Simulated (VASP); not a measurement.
# MgZn2TeSe2 (Cmmm) in VASP: a series of runs, part 2 of 2

VASP 6.6.1. Earlier steps stand in the parts before.

## Step 3: Single point, PBE

This run uses another cell than the first one, of 25.57 Å³/atom.

Contents of INCAR:

```
SYSTEM = MgZn2TeSe2
  PREC = Accurate
  ENCUT = 600
  EDIFF = 1E-6
  ISMEAR = 0
  SIGMA = 0.15
  LREAL = .FALSE.
  LASPH = .TRUE.
  NELM = 120
  ALGO = Normal
  ISIF = 2
  LWAVE = .FALSE.
  LCHARG = .FALSE.
  GGA = PE
  NBANDS = 31
  GGA_COMPAT = .FALSE.
```

Contents of KPOINTS:

```
Automatic mesh
0
G
  3 3 2
  0 0 0
```

Contents of POSCAR:

```
MgZn2TeSe2
1.0
    2.9721162321     -2.9741359370      0.0000000000
    2.9721162321      2.9741359370      0.0000000000
    0.0000000000      0.0000000000      8.6769662711
Mg Zn Te Se
1 2 1 2
Direct
    0.0000000000      0.0000000000      0.5000000000
    0.7046629532      0.7046629532      0.0000000000
    0.2953370468      0.2953370468      0.0000000000
    0.5000000000      0.5000000000      0.5000000000
    0.0000000000      0.0000000000      0.2004994788
    0.0000000000      0.0000000000      0.7995005212
```

Potentials or basis: VASP PAW PBE potentials, release 64 (Mg, Zn, Te, Se).

Started as:

```bash
$ cat potpaw_PBE.64/Mg/POTCAR potpaw_PBE.64/Zn/POTCAR potpaw_PBE.64/Te/POTCAR potpaw_PBE.64/Se/POTCAR > POTCAR
$ mpirun -np 1 vasp_std > vasp.out
```

OUTCAR:

```text
SYSTEM = MgZn2TeSe2
   PREC = Accurate
   ENCUT = 600
   EDIFF = 1E-6
   ISMEAR = 0
   LREAL = .FALSE.
   LASPH = .TRUE.
   NELM = 120
   ISIF = 2
   GGA = PE

 ion  position               nearest neighbor table
   1  0.000  0.000  0.500-   5 2.60   6 2.60   4 2.97   4 2.97   4 2.97   4 2.97
   2  0.705  0.705  0.000-   3 2.43   5 2.47   6 2.47   3 3.02   3 3.02
   3  0.295  0.295  0.000-   2 2.43   5 2.47   6 2.47   2 3.02   2 3.02
   4  0.500  0.500  0.500-   1 2.97   1 2.97   1 2.97   1 2.97
   5  0.000  0.000  0.200-   2 2.47   3 2.47   1 2.60
   6  0.000  0.000  0.800-   2 2.47   3 2.47   1 2.60

  LATTYP: Found a base centered orthorhombic cell.
 ALAT       =     5.9442324642
 B/A-ratio  =     1.0006795511
 C/A-ratio  =     1.4597286232

  Lattice vectors:

 A1 = (   2.9721162321,  -2.9741359370,   0.0000000000)
 A2 = (   2.9721162321,   2.9741359370,   0.0000000000)
 A3 = (   0.0000000000,   0.0000000000,   8.6769662711)

Analysis of symmetry for initial positions (statically):
=====================================================================
 Subroutine PRICEL returns:
 Original cell was already a primitive cell.

 Routine SETGRP: Setting up the symmetry group for a
 base centered orthorhombic supercell.

 Subroutine GETGRP returns: Found  8 space group operations
 (whereof  8 operations were pure point group operations)
 out of a pool of  8 trial point group operations.

The static configuration has the point symmetry D_2h.

Analysis of symmetry for dynamics (positions and initial velocities):
=====================================================================
 Subroutine PRICEL returns:
 Original cell was already a primitive cell.

 Routine SETGRP: Setting up the symmetry group for a
 base centered orthorhombic supercell.

 Subroutine GETGRP returns: Found  8 space group operations
[... 114 lines left out ...]
     AMIX_MAG =   1.60;   BMIX_MAG =  1.00
  volume/ion in A,a.u.               =      25.57       172.53
  Fermi-wavevector in a.u.,A,eV,Ry     =   1.079653  2.040248 15.859641  1.165651
  Thomas-Fermi vector in A             =   2.215624
   LORBIT       =      0    0 simple, 1 ext, 2 COOP (PROOUT), +10 PAW based schemes
   GGA     = PE    functional components
   LHFCALC =     F    Hartree Fock is set to
   AEXX    =    0.0000 exact exchange contribution
   IVDW    =     0    specifies the selected vdW correction
   LEPSILON=     F    determine dielectric tensor
   LRPA    =     F    only Hartree local field effects (RPA)
 non-spin polarized calculation
 Gauss-broadening in eV      SIGMA  =   0.15
  energy-cutoff  :      600.00
  volume of cell :      153.40
 maximum number of plane-waves:      5131
 NGX is ok and might be reduce to    36

 number of electron      44.0000008 magnetization

 Free energy of the ion-electron system (eV)
  ---------------------------------------------------
  ext. energy  EPLUGINS =         0.00000000
  ---------------------------------------------------
  free energy    TOTEN  =       -14.99682371 eV

  energy without entropy =      -14.94827249  energy(sigma->0) =      -14.97254810

 E-fermi :   2.1020     XC(G=0):  -9.0494

 val. band max:        2.0797996412   @ k =   0.3333  -0.0000   0.5000
 cond. band min:       2.1743095481   @ k =  -0.3333   0.3333   0.0000
 fundamental gap:      0.0945099069
 Fermi energy:         2.1019630274

 k-point     1 :       0.0000    0.0000    0.0000
  band No.  band energies     occupation
      1     -10.6662      2.00000
      2     -10.0216      2.00000
      3      -8.2448      2.00000
      4      -4.9458      2.00000
      5      -4.7709      2.00000
      6      -4.6253      2.00000
[... 261 lines left out ...]
     30       9.7213      0.00000
     31       9.8064      0.00000

------------------------ aborting loop because EDIFF is reached ----------------------------------------

  FORCE on cell =-STRESS in cart. coord.  units (eV):
  Direction    XX          YY          ZZ          XY          YZ          ZX
  --------------------------------------------------------------------------------------
  -------------------------------------------------------------------------------------
  Total        0.1545634      0.0165711      0.2223480      0.0000000      0.0000000      0.0000000
  in kB        1.6143314      0.1730759      2.3223052      0.0000000      0.0000000      0.0000000
  external PRESSURE =       1.3699042 kB  Pullay stress =       0.0000000 kB

 VOLUME and BASIS-vectors are now :
 -----------------------------------------------------------------------------
  energy-cutoff  :      600.00
  volume of cell :      153.40
      direct lattice vectors                 reciprocal lattice vectors
     2.972116232 -2.974135937  0.000000000     0.168230298 -0.168116055  0.000000000
     2.972116232  2.974135937  0.000000000     0.168230298  0.168116055  0.000000000
     0.000000000  0.000000000  8.676966271     0.000000000  0.000000000  0.115247653

 POSITION                                       TOTAL-FORCE (eV/Angst)
 -----------------------------------------------------------------------------------
      0.00000      0.00000      4.33848        -0.000000      0.000000      0.000000
      4.18868      0.00000      0.00000         0.007943      0.000000      0.000000
      1.75555      0.00000      0.00000        -0.007943      0.000000      0.000000
      2.97212      0.00000      4.33848        -0.000000      0.000000      0.000000
      0.00000      0.00000      1.73973         0.000000      0.000000      0.037667
      0.00000      0.00000      6.93724         0.000000      0.000000     -0.037667
 -----------------------------------------------------------------------------------
    total drift:                                0.000000     -0.000000     -0.000000

  FREE ENERGIE OF THE ION-ELECTRON SYSTEM (eV)
  ---------------------------------------------------
  free  energy   TOTEN  =       -14.9968237090 eV

  energy  without entropy=      -14.9482724939  energy(sigma->0) =      -14.97254810
```

stdout:

```text
POSCAR found type information on POSCAR MgZnTeSe
 POSCAR found :  4 types and       6 ions
 scaLAPACK will be used
 LDA part: xc-table for (Slater+PW92), standard interpolation
 POSCAR, INCAR and KPOINTS ok, starting setup
 FFT: planning ... GRIDC
 FFT: planning ... GRID_SOFT
 FFT: planning ... GRID
 WAVECAR not read
 entering main loop
```

Wall time 72 s (1 thread of Intel Xeon 8481C, shared host); peak memory 0.31 GiB.

What came out:

- Free energy: -14.9968 eV
- Pressure: 0.1 GPa
- Largest force: 0.038 eV/Å
- Band gap on the k mesh: zero (bands 22 and 23 overlap by 0.74 eV)

Forces on the atoms (eV/Å):
```
Mg   0.000  0.000  0.000
Zn   0.008  0.000  0.000
Zn  -0.008  0.000  0.000
Te   0.000  0.000  0.000
Se   0.000  0.000  0.038
Se   0.000  0.000 -0.038
```

Caveat: the k points lie up to 0.50 Å⁻¹ apart, too coarse for converged energies and pressures of a metal; semilocal functionals underestimate gaps, and a narrow one can read as zero; spin-orbit coupling is left out, which moves the levels of the heavy elements.

## Step 4: Single point, PBE

This run uses another cell than the first one, of 25.35 Å³/atom.

Contents of INCAR:

```
SYSTEM = MgZn2TeSe2
PREC     = Accurate       ! precision mode
ENCUT    = 600            ! plane-wave cutoff, eV
EDIFF    = 1E-6           ! SCF threshold, eV
ISMEAR   = 0              ! smearing method
SIGMA    = 0.15           ! smearing width, eV
LREAL    = .FALSE.        ! projectors in reciprocal space
LASPH    = .TRUE.         ! aspherical terms in the spheres
NELM     = 120            ! most SCF steps
ALGO     = Normal         ! electronic algorithm
ISIF     = 2              ! what is computed and relaxed
LWAVE    = .FALSE.        ! write WAVECAR
LCHARG   = .FALSE.        ! write CHGCAR
GGA      = PE             ! functional
NBANDS   = 31             ! bands
GGA_COMPAT= .FALSE.
```

Contents of KPOINTS:

```
Automatic mesh
0
G
  2 2 3
  0 0 0
```

Contents of POSCAR:

```
MgZn2TeSe2
1.0
    3.2998963802     -6.1824178951      0.0000000000
    3.2998963802      6.1824178951      0.0000000000
    0.0000000000      0.0000000000      3.7281661253
Mg Zn Te Se
1 2 1 2
Direct
    0.0000000000      0.0000000000      0.0000000000
    0.5000000000      0.0000000000      0.5000000000
    0.0000000000      0.5000000000      0.5000000000
    0.5000000000      0.5000000000      0.5000000000
    0.8009365663      0.1990634337      0.0000000000
    0.1990634337      0.8009365663      0.0000000000
```

Started as:

```bash
$ cat potpaw_PBE.64/Mg/POTCAR potpaw_PBE.64/Zn/POTCAR potpaw_PBE.64/Te/POTCAR potpaw_PBE.64/Se/POTCAR > POTCAR
$ mpirun -np 1 vasp_std > vasp.out
```

Wall time 46 s (1 thread of Intel Xeon (Emerald Rapids), shared host); peak memory 0.31 GiB.

The run converged. Its results:

```yaml
Free_energy: -15.5971 eV
Pressure: 0.7 GPa
Largest_force: 0.048 eV/Å
Band_gap_on_the_k_mesh: zero (bands 22 and 23 overlap by 1.48 eV)
```

Forces in eV/Å, atoms in the order of the input:
```
Mg   0.000  0.000  0.000
Zn   0.000  0.000  0.000
Zn   0.000  0.000  0.000
Te   0.000  0.000  0.000
Se   0.000 -0.048  0.000
Se   0.000  0.048  0.000
```

Stress tensor (GPa, compression positive):
```
0.54 0.00 0.00
0.00 0.65 0.00
0.00 0.00 0.76
```

Levels at points of the mesh, in eV from the Fermi level:
| k point | band 20 | band 21 | band 22 | band 23 | band 24 | band 25 |
| --- | --- | --- | --- | --- | --- | --- |
| (0.00, 0.00, 0.00) | -1.09 | -0.79 | -0.78 | 0.93 | 2.05 | 3.29 |
| (0.50, 0.00, 0.00) | -1.83 | -1.41 | 0.89 | 0.91 | 1.72 | 2.08 |
| (0.50, 0.50, 0.00) | -1.82 | -0.83 | 0.27 | 0.86 | 1.13 | 2.93 |

Caveat: the k points lie up to 0.56 Å⁻¹ apart, too coarse for converged energies and pressures of a metal; spin-orbit coupling is left out, which moves the levels of the heavy elements.

## Step 5: Overview

```tsv
cell	k mesh	gap on the mesh (eV)	pressure (GPa)	largest force (eV/Å)
a = 5.156, b = 5.156, c = 5.244 Å, angles 90.0, 90.0, 101.9°, 6 atoms, atomic positions A	3 × 3 × 3	none	0.1	0.01
a = 4.205, b = 4.205, c = 8.677 Å, 6 atoms, atomic positions B	3 × 3 × 2	none	0.1	0.04
a = 7.008, b = 7.008, c = 3.728 Å, angles 90.0, 90.0, 123.8°, 6 atoms, atomic positions C	2 × 2 × 3	none	0.7	0.05
```

Alike in all rows: task single point; level PBE; potentials or basis VASP PAW PBE potentials, release 64 (Mg, Zn, Te, Se); no spin polarisation; cutoff (eV) 600; smearing gaussian 0.15 eV.

Caveats: all runs use coarse meshes; spin-orbit coupling is left out, which moves the levels of the heavy elements; semilocal functionals underestimate gaps, and a narrow one can read as zero (at least some runs).

Total energies depend on the potentials used, so only differences within one code and one set of settings carry meaning.

The gap in the log of VASP goes by the Fermi energy; the results here count the filled bands.